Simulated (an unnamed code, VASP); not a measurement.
# LiF in VASP and in the unnamed code

```xyz
2
Lattice="2.5319 0.0156 0.0156 0.0156 2.5319 0.0156 0.0156 0.0156 2.5319" Properties=species:S:1:pos:R:3 pbc="T T T"
Li    0.0000    0.0000    0.0000
F     1.2815    1.2815    1.2815
```

Change from the starting cell: shear_111 strain +1.9%.

Alike in both runs: task single point; functional r2SCAN; k mesh 10 × 10 × 10; no spin polarisation.

|  | VASP | unnamed code |
| --- | --- | --- |
| version | VASP 6.6.1 | unnamed code |
| potentials or method | VASP PAW PBE potentials, release 64 (Li_sv, F_h) | plane waves, PAW |
| plane-wave cutoff (eV) | 1490 | 500 |
| occupations | gaussian, width 0.01 eV | fixed |
| valence electrons in the cell | 10 | 10 |

```tsv
	VASP	unnamed code	unnamed code less VASP
gap on the k mesh at the Fermi level (eV)	8.93	8.75	-0.183
pressure (GPa)	-2.4	-1.3	+1.09
traceless stress, the component that is largest in VASP (GPa)	0.37	0.40	+0.034
```

VASP's potentials were made for PBE, not for r2SCAN.

How long it took:

- unnamed code: 1.6 s of wall time on 4 threads of an Arm Neoverse N1, started by `dft run input.yaml --threads 4 --pin off --max-ram 3686MiB --backend cpu --events-out ev --progress --plain --runs-dir out`.

Each time is that of a single run on a host shared with other jobs, which can slow it. A run may also have computed things that aren't shown. The unnamed code was a development build. These times show the scale of the cost.
